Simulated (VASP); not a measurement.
# BaTiO3 (Pm-3m) in VASP: further runs, part 2 of 2

VASP 6.6.1. Earlier steps stand in the parts before.

## Step 4: Relaxation of cell and atoms, PBE

This run uses another cell than the first one, of 13.14 Å³/atom.

File INCAR:

```
SYSTEM = BaTiO3
ALGO = Normal ; EDIFF = 1E-7
EDIFFG = -0.003 ; ENCUT = 600
GGA = PE ; GGA_COMPAT = .False.
IBRION = 2 ; ISIF = 3
ISMEAR = 0 ; LASPH = .True.
LCHARG = .False. ; LREAL = .False.
LWAVE = .False. ; NELM = 120
NELMIN = 4 ; NSW = 50
PREC = Accurate ; SIGMA = 0.02
```

File KPOINTS:

```
k-points
0
Gamma
  8 8 8
  0 0 0
```

File POSCAR:

```
BaTiO3
1.0
    4.0353251975      0.0000000000      0.0000000000
    0.0000000000      4.0353251975      0.0000000000
    0.0000000000      0.0000000000      4.0353251975
Ba Ti O
1 1 3
Direct
    0.5000000000      0.5000000000      0.5000000000
    0.0000000000      0.0000000000      0.0000000000
    0.5000000000      0.0000000000      0.0000000000
    0.0000000000      0.5000000000      0.0000000000
    0.0000000000      0.0000000000      0.5000000000
```

Potentials or basis: VASP PAW PBE potentials, release 64 (Ba_sv, Ti_sv, O).

On the command line:

```bash
cat potpaw_PBE.64/Ba_sv/POTCAR potpaw_PBE.64/Ti_sv/POTCAR potpaw_PBE.64/O/POTCAR > POTCAR
mpirun -np 1 vasp_std > vasp.out
```

OUTCAR:

```text
SYSTEM = BaTiO3
   EDIFF = 1E-7
   EDIFFG = -0.003
   ENCUT = 600
   GGA = PE
   IBRION = 2
   ISIF = 3
   ISMEAR = 0
   LASPH = .True.
   LREAL = .False.
   NELM = 120
   NELMIN = 4
   NSW = 50
   PREC = Accurate

 ion  position               nearest neighbor table
   1  0.500  0.500  0.500-   3 2.85   4 2.85   5 2.85   3 2.85   4 2.85   3 2.85   5 2.85   3 2.85
                             4 2.85   5 2.85   4 2.85   5 2.85   2 3.49   2 3.49   2 3.49   2 3.49
   2  0.000  0.000  0.000-   3 2.02   4 2.02   5 2.02   5 2.02   4 2.02   3 2.02   1 3.49   1 3.49
                             1 3.49   1 3.49   1 3.49   1 3.49   1 3.49   1 3.49
   3  0.500  0.000  0.000-   2 2.02   2 2.02   1 2.85   1 2.85   1 2.85   1 2.85
   4  0.000  0.500  0.000-   2 2.02   2 2.02   1 2.85   1 2.85   1 2.85   1 2.85
   5  0.000  0.000  0.500-   2 2.02   2 2.02   1 2.85   1 2.85   1 2.85   1 2.85

  LATTYP: Found a simple cubic cell.
 ALAT       =     4.0353251975

  Lattice vectors:

 A1 = (   4.0353251975,   0.0000000000,   0.0000000000)
 A2 = (   0.0000000000,   4.0353251975,   0.0000000000)
 A3 = (   0.0000000000,   0.0000000000,   4.0353251975)

Analysis of symmetry for initial positions (statically):
=====================================================================
 Subroutine PRICEL returns:
 Original cell was already a primitive cell.

 Routine SETGRP: Setting up the symmetry group for a
 simple cubic supercell.

 Subroutine GETGRP returns: Found 48 space group operations
 (whereof 48 operations were pure point group operations)
 out of a pool of 48 trial point group operations.

The static configuration has the point symmetry O_h .

Analysis of symmetry for dynamics (positions and initial velocities):
=====================================================================
 Subroutine PRICEL returns:
 Original cell was already a primitive cell.

 Routine SETGRP: Setting up the symmetry group for a
 simple cubic supercell.

 Subroutine GETGRP returns: Found 48 space group operations
 (whereof 48 operations were pure point group operations)
 out of a pool of 48 trial point group operations.

The dynamic configuration has the point symmetry O_h .

 Subroutine INISYM returns: Found 48 space group operations
 (whereof 48 operations are pure point group operations),
 and found     1 'primitive' translations

----------------------------------------------------------------------------------------

                                     Primitive cell

  volume of cell :      65.7106

  direct lattice vectors                    reciprocal lattice vectors
     4.035325197  0.000000000  0.000000000     0.247811502  0.000000000  0.000000000
     0.000000000  4.035325197  0.000000000     0.000000000  0.247811502  0.000000000
     0.000000000  0.000000000  4.035325197     0.000000000  0.000000000  0.247811502

  length of vectors
     4.035325197  4.035325197  4.035325197     0.247811502  0.247811502  0.247811502

  position of ions in fractional coordinates (direct lattice)
     0.500000000  0.500000000  0.500000000
     0.000000000  0.000000000  0.000000000
     0.500000000  0.000000000  0.000000000
[... 36 lines left out ...]

 Following reciprocal coordinates:
            Coordinates               Weight
  0.000000  0.000000  0.000000      1.000000
  0.125000  0.000000  0.000000      6.000000
  0.250000  0.000000  0.000000      6.000000
  0.375000  0.000000  0.000000      6.000000
  0.500000  0.000000  0.000000      3.000000
  0.125000  0.125000  0.000000     12.000000
[... 16 lines left out ...]
  0.375000  0.375000  0.125000     24.000000
  0.500000  0.375000  0.125000     24.000000
 [... further k-points ...]
   k-points           NKPTS =     35   k-points in BZ     NKDIM =     35   number of bands    NBANDS=     24
   number of dos      NEDOS =    301   number of ions     NIONS =      5
   total plane-waves  NPLWV =  32768
   dimension x,y,z NGX =    32 NGY =   32 NGZ =   32
   dimension x,y,z NGXF=    64 NGYF=   64 NGZF=   64
   ions per type =               1   1   3
   NGX,Y,Z   is equivalent  to a cutoff of  13.18, 13.18, 13.18 a.u.
   NGXF,Y,Z  is equivalent  to a cutoff of  26.37, 26.37, 26.37 a.u.
 SYSTEM =  BaTiO3
   PREC   = accura    normal or accurate (medium, high low for compatibility)
   ISTART =      0    job   : 0-new  1-cont  2-samecut
   ICHARG =      2    charge: 1-file 2-atom 10-const
   ISPIN  =      1    spin polarized calculation?
   LNONCOLLINEAR =      F non collinear calculations
   LSORBIT =      F    spin-orbit coupling
   LASPH  =      T    aspherical Exc in radial PAW
   ENCUT  =  600.0 eV  44.10 Ry    6.64 a.u.   8.06  8.06  8.06*2*pi/ulx,y,z
   NELM   =    120;   NELMIN=  4; NELMDL= -5     # of ELM steps
   EDIFF  = 0.1E-06   stopping-criterion for ELM
   LREAL  =      F    real-space projection
   EDIFFG = -.3E-02   stopping-criterion for IOM
   NSW    =     50    number of steps for IOM
   IBRION =      2    ionic relax: 0-MD 1-quasi-New 2-CG
   NFREE  =      1    steps in history (QN), initial steepest desc. (CG)
   ISIF   =      3    stress and relaxation
   ISYM   =      2    0-nonsym 1-usesym 2-fastsym
   POTIM  = 0.5000    time-step for ionic-motion
   TEBEG  =    0.0;   TEEND  =   0.0 temperature during run
   PSTRESS=    0.0 pullay stress
   NELECT =      40.0000    total number of electrons
   NUPDOWN=      -1.0000    fix difference up-down
   EMIN   =  10.00;   EMAX   =-10.00  energy-range for DOS
   EFERMI =   0.00;   METHOD = LEGACY
   ISMEAR =     0;   SIGMA  =   0.02  broadening in eV -4-tet -1-fermi 0-gaus
   EFERMI_NEDOS =   21; number of points for ismear=-14 and -15
   IALGO  =     38    algorithm
   IMIX   =      4    mixing-type and parameters
     AMIX     =   0.40;   BMIX     =  1.00
     AMIX_MAG =   1.60;   BMIX_MAG =  1.00
  volume/ion in A,a.u.               =      13.14        88.69
  Fermi-wavevector in a.u.,A,eV,Ry     =   1.387447  2.621894 26.191326  1.925008
  Thomas-Fermi vector in A             =   2.511667
   LORBIT       =      0    0 simple, 1 ext, 2 COOP (PROOUT), +10 PAW based schemes
   GGA     = PE    functional components
   LHFCALC =     F    Hartree Fock is set to
   AEXX    =    0.0000 exact exchange contribution
   IVDW    =     0    specifies the selected vdW correction
   LEPSILON=     F    determine dielectric tensor
   LRPA    =     F    only Hartree local field effects (RPA)
 conjugate gradient relaxation of ions
 non-spin polarized calculation
 Gauss-broadening in eV      SIGMA  =   0.02
  energy-cutoff  :      600.00
  volume of cell :       65.71
 maximum number of plane-waves:      2272
   NGX = 17   NGY = 17   NGZ = 17

--------------------------------------- Ionic step        1  -------------------------------------------

 number of electron      40.0000014 magnetization

 Free energy of the ion-electron system (eV)
  ---------------------------------------------------
  ext. energy  EPLUGINS =         0.00000000
  ---------------------------------------------------
  free energy    TOTEN  =       -39.99269784 eV

  energy without entropy =      -39.99269784  energy(sigma->0) =      -39.99269784

------------------------ aborting loop because EDIFF is reached ----------------------------------------

  FORCE on cell =-STRESS in cart. coord.  units (eV):
  Direction    XX          YY          ZZ          XY          YZ          ZX
  --------------------------------------------------------------------------------------
  -------------------------------------------------------------------------------------
  Total       -0.1741009     -0.1741009     -0.1741009      0.0000000     -0.0000000      0.0000000
  in kB       -4.2449821     -4.2449821     -4.2449821      0.0000000     -0.0000000      0.0000000
  external PRESSURE =      -4.2449821 kB  Pullay stress =       0.0000000 kB
[... 65 lines left out ...]
--------------------------------------- Ionic step        3  -------------------------------------------

 number of electron      40.0000012 magnetization

 Free energy of the ion-electron system (eV)
  ---------------------------------------------------
  ext. energy  EPLUGINS =         0.00000000
  ---------------------------------------------------
  free energy    TOTEN  =       -39.99293450 eV

  energy without entropy =      -39.99293450  energy(sigma->0) =      -39.99293450

 E-fermi :   3.9056     XC(G=0): -11.1452

 val. band max:        3.6652448999   @ k =   0.5000   0.5000   0.5000
 cond. band min:       5.3679009642   @ k =   0.0000   0.0000   0.0000
 fundamental gap:      1.7026560643
 Fermi energy:         3.9055815980

 k-point     1 :       0.0000    0.0000    0.0000
  band No.  band energies     occupation
      1     -53.0624      2.00000
      2     -29.2622      2.00000
      3     -29.2622      2.00000
      4     -29.2622      2.00000
      5     -21.1988      2.00000
      6     -13.1770      2.00000
[... 637 lines left out ...]
     23       7.3826      0.00000
     24       8.6833      0.00000

 [... further k-points ...]
[... 5 lines left out ...]
  --------------------------------------------------------------------------------------
  -------------------------------------------------------------------------------------
  Total        0.0029826      0.0029826      0.0029826      0.0000000      0.0000000      0.0000000
  in kB        0.0729177      0.0729177      0.0729177      0.0000000      0.0000000      0.0000000
  external PRESSURE =       0.0729177 kB  Pullay stress =       0.0000000 kB
[... 20 lines left out ...]
  FREE ENERGIE OF THE ION-ELECTRON SYSTEM (eV)
  ---------------------------------------------------
  free  energy   TOTEN  =       -39.9929344972 eV

  energy  without entropy=      -39.9929344972  energy(sigma->0) =      -39.99293450

 reached required accuracy - stopping structural energy minimisation
```

Run time: 1.7 min. Hardware: 1 thread of Intel Xeon 8481C, shared host; peak memory 0.24 GiB.

Results:

| Item | Value |
| --- | --- |
| Free energy | -39.9929 eV |
| Relaxed volume | 13.11 Å³/atom |
| Relaxed cell | a = 4.032 Å, b = 4.032 Å, c = 4.032 Å, α = 90.00°, β = 90.00°, γ = 90.00° |
| Space group after relaxing (to 0.1 Å) | Pm-3m (No. 221) |
| Energy gained by relaxing | 0.0 meV/atom |
| Ionic steps | 3 |
| Pressure after relaxing | 0.0 GPa |
| Band gap on the k mesh | 1.70 eV (least direct gap 1.87 eV) |

Step by step:
| step | energy change (eV) | largest force (eV/Å) | pressure (GPa) | volume (Å³) |
| --- | --- | --- | --- | --- |
| 1 | 0.0000 | 0.0000 | -0.42 | 65.71 |
| 2 | -0.0001 | 0.0000 | 0.38 | 65.38 |
| 3 | -0.0002 | 0.0000 | 0.01 | 65.53 |

Final structure:
```
Ba Ti O
1.0
     4.03170    0.00000    0.00000
     0.00000    4.03170    0.00000
     0.00000    0.00000    4.03170
Ba Ti O
1 1 3
Cartesian
  2.0159 2.0159 2.0159
  0.0000 0.0000 0.0000
  2.0159 0.0000 0.0000
  0.0000 2.0159 0.0000
  0.0000 0.0000 2.0159
```

Caveat: spin-orbit coupling is left out, which moves the levels of the heavy elements. PBE gaps usually lie below the measured ones, often by a third to a half.
